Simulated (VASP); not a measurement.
# LiNbO3 (P-1) in VASP: single point with LDA

Aim: the single point of LiNbO3 with LDA.

All numbers are computed with VASP 6.6.1; they aren't measurements. Logs are shortened: lines on timing, memory, paths and dates and some standing lists are left out, and cuts for length are marked.

## (1) The cell of the first run

The typed cell holds 10 atoms: a = 5.359 Å, b = 5.443 Å, c = 5.401 Å, α = 58.00°, β = 55.27°, γ = 56.65°.

## (2) Single point, LDA (strain -0.0600 x Voigt [0, 0, 0, 0, 0, 1])

Contents of INCAR:

```
SYSTEM = LiNbO3
PREC     = Accurate       ! precision mode
ENCUT    = 520            ! plane-wave cutoff, eV
EDIFF    = 1E-6           ! SCF threshold, eV
ISMEAR   = 0              ! smearing method
SIGMA    = 0.05           ! smearing width, eV
LREAL    = .FALSE.        ! projectors in reciprocal space
LASPH    = .TRUE.         ! aspherical terms in the spheres
NELM     = 80             ! most SCF steps
ALGO     = Normal         ! electronic algorithm
ISIF     = 2              ! what is computed and relaxed
LWAVE    = .FALSE.        ! write WAVECAR
LCHARG   = .FALSE.        ! write CHGCAR
NBANDS   = 45             ! bands
```

Contents of KPOINTS:

```
regular mesh
0
G
  6 6 6
  0 0 0
```

Contents of POSCAR:

```
LiNbO3
1.0
    2.5176579786      1.4023298377      4.5184286557
   -2.6064094296      1.5560518599      4.5184286557
    0.0887514509     -2.9583816974      4.5184286558
Li Nb O
2 2 6
Direct
    0.2500000000      0.2500000000      0.2500000000
    0.7500000000      0.7500000000      0.7500000000
    0.0000000000      0.0000000000      0.0000000000
    0.5000000000      0.5000000000      0.5000000000
    0.1254341576      0.3745658424      0.7500000000
    0.7500000000      0.1254341576      0.3745658424
    0.3745658424      0.7500000000      0.1254341576
    0.8745658424      0.6254341576      0.2500000000
    0.2500000000      0.8745658424      0.6254341576
    0.6254341576      0.2500000000      0.8745658424
```

Potentials or basis: VASP PAW LDA potentials, release 64 (Li_sv, Nb_sv, O).

The run is started by

```sh
$ cat potpaw_LDA.64/Li_sv/POTCAR potpaw_LDA.64/Nb_sv/POTCAR potpaw_LDA.64/O/POTCAR > POTCAR
$ mpirun -np 1 vasp_std > vasp.out
```

OUTCAR:

```text
SYSTEM = LiNbO3
   PREC = Accurate
   ENCUT = 520
   EDIFF = 1E-6
   ISMEAR = 0
   LREAL = .FALSE.
   LASPH = .TRUE.
   NELM = 80
   ISIF = 2

 ion  position               nearest neighbor table
   1  0.250  0.250  0.250-  10 1.87   8 1.92   9 1.97
   2  0.750  0.750  0.750-   7 1.87   5 1.92   6 1.97
   3  0.000  0.000  0.000-   6 1.93   9 1.93   7 1.98  10 1.98   5 2.00   8 2.00
   4  0.500  0.500  0.500-   5 1.94   8 1.94   6 1.96   9 1.96   7 2.01  10 2.01
   5  0.125  0.375  0.750-   2 1.92   4 1.94   3 2.00
   6  0.750  0.125  0.375-   3 1.93   4 1.96   2 1.97
   7  0.375  0.750  0.125-   2 1.87   3 1.98   4 2.01
   8  0.875  0.625  0.250-   1 1.92   4 1.94   3 2.00
   9  0.250  0.875  0.625-   3 1.93   4 1.96   1 1.97
  10  0.625  0.250  0.875-   1 1.87   3 1.98   4 2.01

  LATTYP: Found a triclinic cell.
 ALAT       =     5.1263727200
 B/A-ratio  =     1.0256289782
 C/A-ratio  =     1.0454230726
 COS(alpha) =     0.0161394070
 COS(beta)  =     0.4617222242
 COS(gamma) =     0.5381232518

  Lattice vectors:

 A1 = (  -5.1240674082,   0.1537220222,   0.0000000000)
 A2 = (  -2.6951608805,   4.5144335573,  -0.0000000001)
 A3 = (  -2.5176579786,  -1.4023298377,  -4.5184286557)

Analysis of symmetry for initial positions (statically):
=====================================================================
 Subroutine PRICEL returns:
 Original cell was already a primitive cell.

 Routine SETGRP: Setting up the symmetry group for a
 triclinic supercell.

 Subroutine GETGRP returns: Found  2 space group operations
 (whereof  2 operations were pure point group operations)
 out of a pool of  2 trial point group operations.

The static configuration has the point symmetry S_2 .

Analysis of symmetry for dynamics (positions and initial velocities):
=====================================================================
 Subroutine PRICEL returns:
 Original cell was already a primitive cell.

 Routine SETGRP: Setting up the symmetry group for a
 triclinic supercell.

 Subroutine GETGRP returns: Found  2 space group operations
 (whereof  2 operations were pure point group operations)
 out of a pool of  2 trial point group operations.

The dynamic configuration has the point symmetry S_2 .

 Subroutine INISYM returns: Found  2 space group operations
 (whereof  2 operations are pure point group operations),
 and found     1 'primitive' translations

----------------------------------------------------------------------------------------

                                     Primitive cell

  volume of cell :     102.6495

  direct lattice vectors                    reciprocal lattice vectors
     2.517657979  1.402329838  4.518428656     0.198716535  0.118635710  0.073771959
    -2.606409430  1.556051860  4.518428656    -0.191949992  0.106915715  0.073771959
     0.088751451 -2.958381697  4.518428656    -0.006766543 -0.225551425  0.073771959

  length of vectors
     5.359228320  5.443424016  5.401490221     0.242909438  0.231771593  0.237405841

  position of ions in fractional coordinates (direct lattice)
     0.250000000  0.250000000  0.250000000
     0.750000000  0.750000000  0.750000000
     0.000000000  0.000000000  0.000000000
     0.500000000  0.500000000  0.500000000
     0.125434158  0.374565842  0.750000000
     0.750000000  0.125434158  0.374565842
     0.374565842  0.750000000  0.125434158
     0.874565842  0.625434158  0.250000000
     0.250000000  0.874565842  0.625434158
     0.625434158  0.250000000  0.874565842

  ion indices of the primitive-cell ions
   primitive index   ion index
                 1           1
                 2           2
                 3           3
                 4           4
                 5           5
                 6           6
                 7           7
                 8           8
                 9           9
                10          10

----------------------------------------------------------------------------------------

 KPOINTS: regular mesh

Automatic generation of k-mesh.
 Grid dimensions read from file:
 generate k-points for:    6    6    6

 Generating k-lattice:

  Cartesian coordinates                     Fractional coordinates (reciprocal lattice)
     0.033119423  0.019772618  0.012295326     0.166666667  0.000000000  0.000000000
    -0.031991665  0.017819286  0.012295326     0.000000000  0.166666667  0.000000000
    -0.001127757 -0.037591904  0.012295326     0.000000000  0.000000000  0.166666667

  Length of vectors
     0.040484906  0.038628599  0.039567640

  Shift w.r.t. Gamma in fractional coordinates (k-lattice)
     0.000000000  0.000000000  0.000000000

 Subroutine IBZKPT returns following result:
 ===========================================

 Found    112 irreducible k-points:

 Following reciprocal coordinates:
            Coordinates               Weight
  0.000000  0.000000  0.000000      1.000000
  0.166667  0.000000  0.000000      2.000000
  0.333333  0.000000  0.000000      2.000000
  0.500000  0.000000 -0.000000      1.000000
  0.000000  0.166667  0.000000      2.000000
  0.166667  0.166667  0.000000      2.000000
[... 16 lines left out ...]
  0.333333  0.000000  0.166667      2.000000
  0.500000 -0.000000  0.166667      2.000000
 [... further k-points ...]
   k-points           NKPTS =    112   k-points in BZ     NKDIM =    112   number of bands    NBANDS=     45
   number of dos      NEDOS =    301   number of ions     NIONS =     10
   total plane-waves  NPLWV =  64000
   dimension x,y,z NGX =    40 NGY =   40 NGZ =   40
   dimension x,y,z NGXF=    80 NGYF=   80 NGZF=   80
   ions per type =               2   2   6
   NGX,Y,Z   is equivalent  to a cutoff of  12.41, 12.22, 12.31 a.u.
   NGXF,Y,Z  is equivalent  to a cutoff of  24.82, 24.43, 24.62 a.u.
 SYSTEM =  LiNbO3
   PREC   = accura    normal or accurate (medium, high low for compatibility)
   ISTART =      0    job   : 0-new  1-cont  2-samecut
   ICHARG =      2    charge: 1-file 2-atom 10-const
   ISPIN  =      1    spin polarized calculation?
   LNONCOLLINEAR =      F non collinear calculations
   LSORBIT =      F    spin-orbit coupling
   LASPH  =      T    aspherical Exc in radial PAW
   ENCUT  =  520.0 eV  38.22 Ry    6.18 a.u.   9.96 10.12 10.04*2*pi/ulx,y,z
   NELM   =     80;   NELMIN=  2; NELMDL= -5     # of ELM steps
   EDIFF  = 0.1E-05   stopping-criterion for ELM
   LREAL  =      F    real-space projection
   EDIFFG = 0.1E-04   stopping-criterion for IOM
   NSW    =      0    number of steps for IOM
   IBRION =     -1    ionic relax: 0-MD 1-quasi-New 2-CG
   NFREE  =      0    steps in history (QN), initial steepest desc. (CG)
   ISIF   =      2    stress and relaxation
   ISYM   =      2    0-nonsym 1-usesym 2-fastsym
   POTIM  = 0.5000    time-step for ionic-motion
   TEBEG  =    0.0;   TEEND  =   0.0 temperature during run
   PSTRESS=    0.0 pullay stress
   NELECT =      68.0000    total number of electrons
   NUPDOWN=      -1.0000    fix difference up-down
   EMIN   =  10.00;   EMAX   =-10.00  energy-range for DOS
   EFERMI =   0.00;   METHOD = LEGACY
   ISMEAR =     0;   SIGMA  =   0.05  broadening in eV -4-tet -1-fermi 0-gaus
   EFERMI_NEDOS =   21; number of points for ismear=-14 and -15
   IALGO  =     38    algorithm
   IMIX   =      4    mixing-type and parameters
     AMIX     =   0.40;   BMIX     =  1.00
     AMIX_MAG =   1.60;   BMIX_MAG =  1.00
  volume/ion in A,a.u.               =      10.26        69.27
  Fermi-wavevector in a.u.,A,eV,Ry     =   1.427115  2.696856 27.710395  2.036657
  Thomas-Fermi vector in A             =   2.547319
   LORBIT       =      0    0 simple, 1 ext, 2 COOP (PROOUT), +10 PAW based schemes
   GGA     = CA    functional components
   LHFCALC =     F    Hartree Fock is set to
   AEXX    =    0.0000 exact exchange contribution
   IVDW    =     0    specifies the selected vdW correction
   LEPSILON=     F    determine dielectric tensor
   LRPA    =     F    only Hartree local field effects (RPA)
 non-spin polarized calculation
 Gauss-broadening in eV      SIGMA  =   0.05
  energy-cutoff  :      520.00
  volume of cell :      102.65
 maximum number of plane-waves:      2785
   NGX = 19   NGY = 21   NGZ = 21

 number of electron      67.9999991 magnetization

 Free energy of the ion-electron system (eV)
  ---------------------------------------------------
  ext. energy  EPLUGINS =         0.00000000
  ---------------------------------------------------
  free energy    TOTEN  =       -87.20770308 eV

  energy without entropy =      -87.20770308  energy(sigma->0) =      -87.20770308

 E-fermi :   4.1717     XC(G=0): -11.5107

 val. band max:        3.8405054779   @ k =   0.0000   0.0000   0.0000
 cond. band min:       6.3834136767   @ k =   0.5000   0.5000  -0.0000
 fundamental gap:      2.5429081988
 Fermi energy:         4.1717118242

 k-point     1 :       0.0000    0.0000    0.0000
  band No.  band energies     occupation
      1     -50.1591      2.00000
      2     -50.1394      2.00000
      3     -37.7603      2.00000
      4     -37.7574      2.00000
      5     -26.7215      2.00000
      6     -26.6462      2.00000
[... 37 lines left out ...]
     44      14.6975      0.00000
     45      14.9760      0.00000

 k-point     2 :       0.1667    0.0000    0.0000
  band No.  band energies     occupation
      1     -50.1578      2.00000
      2     -50.1407      2.00000
      3     -37.7602      2.00000
      4     -37.7575      2.00000
      5     -26.7070      2.00000
      6     -26.6344      2.00000
[... 37 lines left out ...]
     44      14.5317      0.00000
     45      14.8261      0.00000

 k-point     3 :       0.3333    0.0000    0.0000
  band No.  band energies     occupation
      1     -50.1541      2.00000
      2     -50.1443      2.00000
      3     -37.7597      2.00000
      4     -37.7581      2.00000
      5     -26.6678      2.00000
      6     -26.6039      2.00000
[... 997 lines left out ...]
     44      13.4951      0.00000
     45      14.3621      0.00000

 k-point    24 :       0.5000   -0.0000    0.1667
  band No.  band energies     occupation
      1     -50.1516      2.00000
      2     -50.1468      2.00000
      3     -37.7593      2.00000
      4     -37.7586      2.00000
      5     -26.6732      2.00000
      6     -26.6072      2.00000
[... 37 lines left out ...]
     44      13.6224      0.00000
     45      14.0555      0.00000

 [... further k-points ...]
[... 5 lines left out ...]
  --------------------------------------------------------------------------------------
  -------------------------------------------------------------------------------------
  Total        0.4689713      0.3959691      0.3750537      4.8555483     -0.0342604     -1.4756829
  in kB        7.3198154      6.1803807      5.8539269     75.7865555     -0.5347451    -23.0328100
  external PRESSURE =       6.4513743 kB  Pullay stress =       0.0000000 kB

 VOLUME and BASIS-vectors are now :
 -----------------------------------------------------------------------------
  energy-cutoff  :      520.00
  volume of cell :      102.65
      direct lattice vectors                 reciprocal lattice vectors
     2.517657979  1.402329838  4.518428656     0.198716535  0.118635710  0.073771959
    -2.606409430  1.556051860  4.518428656    -0.191949992  0.106915715  0.073771959
     0.088751451 -2.958381697  4.518428656    -0.006766543 -0.225551425  0.073771959

 POSITION                                       TOTAL-FORCE (eV/Angst)
 -----------------------------------------------------------------------------------
     -0.00000      0.00000      3.38882        -0.025155     -0.150324      0.000056
     -0.00000      0.00000     10.16646         0.025155      0.150324     -0.000056
      0.00000      0.00000      0.00000        -0.000000     -0.000000     -0.000000
     -0.00000      0.00000      6.77764        -0.000000     -0.000000     -0.000000
     -0.59391     -1.46004      5.64804        -0.036337     -0.332029     -0.227939
      1.59455      0.13882      5.64804        -0.083731     -0.263947      0.156713
     -1.00065      1.32122      5.64804         0.028033     -0.210724      0.075908
      0.59391      1.46004      7.90725         0.036337      0.332029      0.227939
     -1.59455     -0.13882      7.90725         0.083731      0.263947     -0.156713
      1.00065     -1.32122      7.90725        -0.028033      0.210724     -0.075908
 -----------------------------------------------------------------------------------
    total drift:                                0.000000      0.000000      0.000000

  FREE ENERGIE OF THE ION-ELECTRON SYSTEM (eV)
  ---------------------------------------------------
  free  energy   TOTEN  =       -87.2077030809 eV

  energy  without entropy=      -87.2077030809  energy(sigma->0) =      -87.20770308
```

It took 5.1 min on 1 thread of Intel Xeon 6975P-C (Granite Rapids), shared host; peak memory 0.48 GiB.

Results:

```
Free energy            : -87.2077 eV
Largest force          : 0.404 eV/Å
Band gap on the k mesh : 2.54 eV (least direct gap 2.58 eV)
```

Forces in eV/Å, atoms in the order of the input:
```
Li  -0.025 -0.150  0.000
Li   0.025  0.150  0.000
Nb   0.000  0.000  0.000
Nb   0.000  0.000  0.000
O   -0.036 -0.332 -0.228
O   -0.084 -0.264  0.157
O    0.028 -0.211  0.076
O    0.036  0.332  0.228
O    0.084  0.264 -0.157
O   -0.028  0.211 -0.076
```

Levels at points of the mesh, in eV from the valence-band top:
| k point | band 30 | band 31 | band 32 | band 33 | band 34 | band 35 | band 36 | band 37 | band 38 | band 39 |
| --- | --- | --- | --- | --- | --- | --- | --- | --- | --- | --- |
| (0.00, 0.00, 0.00) | -0.42 | -0.31 | -0.27 | -0.23 | 0.00 | 2.58 | 2.62 | 2.79 | 4.76 | 4.83 |
| (0.50, 0.00, 0.00) | -0.55 | -0.49 | -0.49 | -0.33 | -0.16 | 4.09 | 4.16 | 4.29 | 4.34 | 4.39 |
| (0.00, 0.50, 0.00) | -0.57 | -0.39 | -0.24 | -0.21 | -0.20 | 4.21 | 4.21 | 4.28 | 4.30 | 4.53 |
| (0.50, 0.50, 0.00) | -1.13 | -0.90 | -0.53 | -0.37 | -0.29 | 2.54 | 3.65 | 4.00 | 4.44 | 5.19 |
| (0.00, 0.00, 0.50) | -0.52 | -0.45 | -0.37 | -0.31 | -0.12 | 4.13 | 4.20 | 4.28 | 4.30 | 4.42 |
| (0.50, 0.00, 0.50) | -1.10 | -0.93 | -0.50 | -0.43 | -0.41 | 2.58 | 3.59 | 4.12 | 4.52 | 5.04 |
| (0.00, 0.50, 0.50) | -1.13 | -0.91 | -0.54 | -0.36 | -0.21 | 2.55 | 3.67 | 3.93 | 4.39 | 5.33 |
| (0.50, 0.50, 0.50) | -0.68 | -0.41 | -0.39 | -0.33 | -0.31 | 4.19 | 4.20 | 4.52 | 4.53 | 4.69 |

Caveat: the cell differs from its parent crystal (strain -0.0600 x Voigt [0, 0, 0, 0, 0, 1]); the cutoff is under 1.25 times the usual one of these potentials, so pressure, stress and relaxed cells hold a basis-set (Pulay) error.
